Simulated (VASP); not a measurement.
# SnBiO2 (P4/mmm) in VASP: single point with PBE

Aim: the single point of SnBiO2 with PBE.

Program: VASP 6.6.1. These are calculated values, not measurements. Logs are shortened: lines on timing, memory, paths and dates and some standing lists are left out, and cuts for length are marked.

### Step 1. The cell of the first run

Symmetry: P4/mmm, No. 123, tetragonal system. The conventional cell has a = 3.664 Å, b = 3.664 Å, c = 5.202 Å, α = 90.00°, β = 90.00°, γ = 90.00°. Sn (site symmetry 4/mmm) has 6 O at 2.59 to 2.60 Å within 3.4 Å. Bi (site symmetry 4/mmm) has 6 O at 2.59 to 2.60 Å within 3.4 Å. Within 3.4 Å of O (site symmetry 4/mmm) lie 4 Sn at 2.59 Å and 2 Bi at 2.60 Å. Within 3.4 Å of O (site symmetry 4/mmm) lie 4 Bi at 2.59 Å and 2 Sn at 2.60 Å.

The cell was generated, and may not be a known phase.

### Step 2. Single point, PBE

File INCAR:

```
SYSTEM = SnBiO2
PREC     = Accurate       ! precision mode
ENCUT    = 600            ! plane-wave cutoff, eV
EDIFF    = 1E-6           ! SCF threshold, eV
ISMEAR   = 0              ! smearing method
SIGMA    = 0.2            ! smearing width, eV
LREAL    = .FALSE.        ! projectors in reciprocal space
LASPH    = .TRUE.         ! aspherical terms in the spheres
NELM     = 120            ! most SCF steps
ALGO     = Normal         ! electronic algorithm
ISIF     = 2              ! what is computed and relaxed
LWAVE    = .FALSE.        ! write WAVECAR
LCHARG   = .TRUE.         ! write CHGCAR
GGA      = PE             ! functional
LELF     = .TRUE.         ! ELF
LVHAR    = .TRUE.       
NBANDS   = 28             ! bands
GGA_COMPAT= .FALSE.
```

File KPOINTS:

```
Automatic mesh
0
G
  5 5 4
  0 0 0
```

File POSCAR:

```
SnBiO2
1.0
    3.6639962700      0.0000000000      0.0000000000
    0.0000000000      3.6639962700      0.0000000000
    0.0000000000      0.0000000000      5.2021840000
Sn Bi O
1 1 2
Direct
    0.5000000000      0.5000000000      0.5000000000
    0.0000000000      0.0000000000      0.0000000000
    0.0000000000      0.0000000000      0.5000000000
    0.5000000000      0.5000000000      0.0000000000
```

Potentials or basis: VASP PAW PBE potentials, release 64 (Sn_d, Bi_d, O).

Command:

```console
$ cat potpaw_PBE.64/Sn_d/POTCAR potpaw_PBE.64/Bi_d/POTCAR potpaw_PBE.64/O/POTCAR > POTCAR
$ mpirun -np 1 vasp_std > vasp.out
```

OUTCAR:

```text
SYSTEM = SnBiO2
   PREC = Accurate
   ENCUT = 600
   EDIFF = 1E-6
   ISMEAR = 0
   LREAL = .FALSE.
   LASPH = .TRUE.
   NELM = 120
   ISIF = 2
   GGA = PE

 ion  position               nearest neighbor table
   1  0.500  0.500  0.500-   3 2.59   3 2.59   3 2.59   3 2.59   4 2.60   4 2.60   2 3.67   2 3.67
                             2 3.67   2 3.67   2 3.67   2 3.67   2 3.67   2 3.67
   2  0.000  0.000  0.000-   4 2.59   4 2.59   4 2.59   4 2.59   3 2.60   3 2.60   1 3.67   1 3.67
                             1 3.67   1 3.67   1 3.67   1 3.67   1 3.67   1 3.67
   3  0.000  0.000  0.500-   1 2.59   1 2.59   1 2.59   1 2.59   2 2.60   2 2.60
   4  0.500  0.500  0.000-   2 2.59   2 2.59   2 2.59   2 2.59   1 2.60   1 2.60

  LATTYP: Found a simple tetragonal cell.
 ALAT       =     3.6639962700
 C/A-ratio  =     1.4198114891

  Lattice vectors:

 A1 = (   3.6639962700,   0.0000000000,   0.0000000000)
 A2 = (   0.0000000000,   3.6639962700,   0.0000000000)
 A3 = (   0.0000000000,   0.0000000000,   5.2021840000)

Analysis of symmetry for initial positions (statically):
=====================================================================
 Subroutine PRICEL returns:
 Original cell was already a primitive cell.

 Routine SETGRP: Setting up the symmetry group for a
 simple tetragonal supercell.

 Subroutine GETGRP returns: Found 16 space group operations
 (whereof 16 operations were pure point group operations)
 out of a pool of 16 trial point group operations.

The static configuration has the point symmetry D_4h.

Analysis of symmetry for dynamics (positions and initial velocities):
=====================================================================
 Subroutine PRICEL returns:
 Original cell was already a primitive cell.

 Routine SETGRP: Setting up the symmetry group for a
 simple tetragonal supercell.

 Subroutine GETGRP returns: Found 16 space group operations
 (whereof 16 operations were pure point group operations)
 out of a pool of 16 trial point group operations.

The dynamic configuration has the point symmetry D_4h.

 Subroutine INISYM returns: Found 16 space group operations
 (whereof 16 operations are pure point group operations),
 and found     1 'primitive' translations

----------------------------------------------------------------------------------------

                                     Primitive cell

  volume of cell :      69.8386

  direct lattice vectors                    reciprocal lattice vectors
     3.663996270  0.000000000  0.000000000     0.272926042  0.000000000  0.000000000
     0.000000000  3.663996270  0.000000000     0.000000000  0.272926042  0.000000000
     0.000000000  0.000000000  5.202184000     0.000000000  0.000000000  0.192226957

  length of vectors
[... 84 lines left out ...]
   NFREE  =      0    steps in history (QN), initial steepest desc. (CG)
   ISIF   =      2    stress and relaxation
   ISYM   =      2    0-nonsym 1-usesym 2-fastsym
   POTIM  = 0.5000    time-step for ionic-motion
   TEBEG  =    0.0;   TEEND  =   0.0 temperature during run
   PSTRESS=    0.0 pullay stress
   NELECT =      41.0000    total number of electrons
   NUPDOWN=      -1.0000    fix difference up-down
   EMIN   =  10.00;   EMAX   =-10.00  energy-range for DOS
   EFERMI =   0.00;   METHOD = LEGACY
   ISMEAR =     0;   SIGMA  =   0.20  broadening in eV -4-tet -1-fermi 0-gaus
   EFERMI_NEDOS =   21; number of points for ismear=-14 and -15
   IALGO  =     38    algorithm
   IMIX   =      4    mixing-type and parameters
     AMIX     =   0.40;   BMIX     =  1.00
     AMIX_MAG =   1.60;   BMIX_MAG =  1.00
  volume/ion in A,a.u.               =      17.46       117.82
  Fermi-wavevector in a.u.,A,eV,Ry     =   1.370790  2.590417 25.566227  1.879065
  Thomas-Fermi vector in A             =   2.496545
   LORBIT       =      0    0 simple, 1 ext, 2 COOP (PROOUT), +10 PAW based schemes
   GGA     = PE    functional components
   LHFCALC =     F    Hartree Fock is set to
   AEXX    =    0.0000 exact exchange contribution
   IVDW    =     0    specifies the selected vdW correction
   LEPSILON=     F    determine dielectric tensor
   LRPA    =     F    only Hartree local field effects (RPA)
 non-spin polarized calculation
 Gauss-broadening in eV      SIGMA  =   0.20
  energy-cutoff  :      600.00
  volume of cell :       69.84
 maximum number of plane-waves:      2373
 NGX is ok and might be reduce to    30

 number of electron      40.9999976 magnetization

 Free energy of the ion-electron system (eV)
  ---------------------------------------------------
  ext. energy  EPLUGINS =         0.00000000
  ---------------------------------------------------
  free energy    TOTEN  =       -20.48516918 eV

  energy without entropy =      -20.45620197  energy(sigma->0) =      -20.47068557

 E-fermi :   8.2575     XC(G=0): -10.7787

 val. band max:        8.2438036715   @ k =   0.2000   0.2000   0.5000
 cond. band min:       8.2576204923   @ k =   0.4000   0.2000   0.2500
 fundamental gap:      0.0138168207
 Fermi energy:         8.2575141415

 k-point     1 :       0.0000    0.0000    0.0000
  band No.  band energies     occupation
      1     -15.7773      2.00000
      2     -15.7759      2.00000
      3     -15.7027      2.00000
      4     -15.7027      2.00000
      5     -15.6500      2.00000
      6     -13.7232      2.00000
[... 547 lines left out ...]
     27      17.7706      0.00000
     28      18.0177      0.00000

------------------------ aborting loop because EDIFF is reached ----------------------------------------

  FORCE on cell =-STRESS in cart. coord.  units (eV):
  Direction    XX          YY          ZZ          XY          YZ          ZX
  --------------------------------------------------------------------------------------
  -------------------------------------------------------------------------------------
  Total        0.0390583      0.0390583     -0.2459779      0.0000000     -0.0000000      0.0000000
  in kB        0.8960420      0.8960420     -5.6430102      0.0000000     -0.0000000      0.0000000
  external PRESSURE =      -1.2836420 kB  Pullay stress =       0.0000000 kB

 VOLUME and BASIS-vectors are now :
 -----------------------------------------------------------------------------
  energy-cutoff  :      600.00
  volume of cell :       69.84
      direct lattice vectors                 reciprocal lattice vectors
     3.663996270  0.000000000  0.000000000     0.272926042  0.000000000  0.000000000
     0.000000000  3.663996270  0.000000000     0.000000000  0.272926042  0.000000000
     0.000000000  0.000000000  5.202184000     0.000000000  0.000000000  0.192226957

 POSITION                                       TOTAL-FORCE (eV/Angst)
 -----------------------------------------------------------------------------------
      1.83200      1.83200      2.60109         0.000000      0.000000      0.000000
      0.00000      0.00000      0.00000         0.000000      0.000000      0.000000
      0.00000      0.00000      2.60109         0.000000      0.000000      0.000000
      1.83200      1.83200      0.00000         0.000000      0.000000      0.000000
 -----------------------------------------------------------------------------------
    total drift:                                0.000000      0.000000      0.000000

  FREE ENERGIE OF THE ION-ELECTRON SYSTEM (eV)
  ---------------------------------------------------
  free  energy   TOTEN  =       -20.4851691789 eV

  energy  without entropy=      -20.4562019670  energy(sigma->0) =      -20.47068557
```

OSZICAR:

```text
N       E                     dE             d eps       ncg     rms          rms(c)
DAV:   1     0.481377903200E+03    0.48138E+03   -0.22357E+04  1020   0.223E+03
DAV:   2     0.438846076615E+02   -0.43749E+03   -0.42358E+03  1060   0.556E+02
DAV:   3    -0.210120997232E+02   -0.64897E+02   -0.62904E+02  1164   0.191E+02
DAV:   4    -0.243105951914E+02   -0.32985E+01   -0.32824E+01  1104   0.453E+01
DAV:   5    -0.244161505628E+02   -0.10556E+00   -0.10553E+00  1288   0.827E+00    0.117E+01
DAV:   6    -0.210298582016E+02    0.33863E+01   -0.23574E+01  1520   0.496E+01    0.696E+00
DAV:   7    -0.205214368950E+02    0.50842E+00   -0.38558E+00  1112   0.111E+01    0.217E+00
DAV:   8    -0.204971289051E+02    0.24308E-01   -0.36913E-01  1040   0.370E+00    0.818E-01
DAV:   9    -0.204860260175E+02    0.11103E-01   -0.58635E-02  1260   0.176E+00    0.310E-01
DAV:  10    -0.204849037321E+02    0.11223E-02   -0.79603E-03  1088   0.580E-01    0.109E-01
DAV:  11    -0.204851847379E+02   -0.28101E-03   -0.12576E-03  1252   0.277E-01    0.437E-02
DAV:  12    -0.204851634585E+02    0.21279E-04   -0.17906E-04  1236   0.102E-01    0.185E-02
DAV:  13    -0.204851696338E+02   -0.61753E-05   -0.40761E-05  1172   0.422E-02    0.739E-03
DAV:  14    -0.204851691789E+02    0.45493E-06   -0.42396E-06   908   0.146E-02
   1 F= -.20485169E+02 E0= -.20470686E+02  d E =-.289672E-01
```

Run time: 41 s. Hardware: 1 thread of Intel Xeon (Emerald Rapids), shared host; peak memory 0.21 GiB.

What came out:

- Free energy: -20.4852 eV
- Pressure: -0.1 GPa
- Band gap on the k mesh: zero (an odd number of electrons rules out a gap without spin polarisation)

Stress tensor (GPa, compression positive):
```
 0.09  0.00  0.00
 0.00  0.09  0.00
 0.00  0.00 -0.56
```

Caveat: spin-orbit coupling is left out, which moves the levels of the heavy elements; an odd number of electrons without spin polarisation forces a metal; a magnetic or distorted state may lie lower.
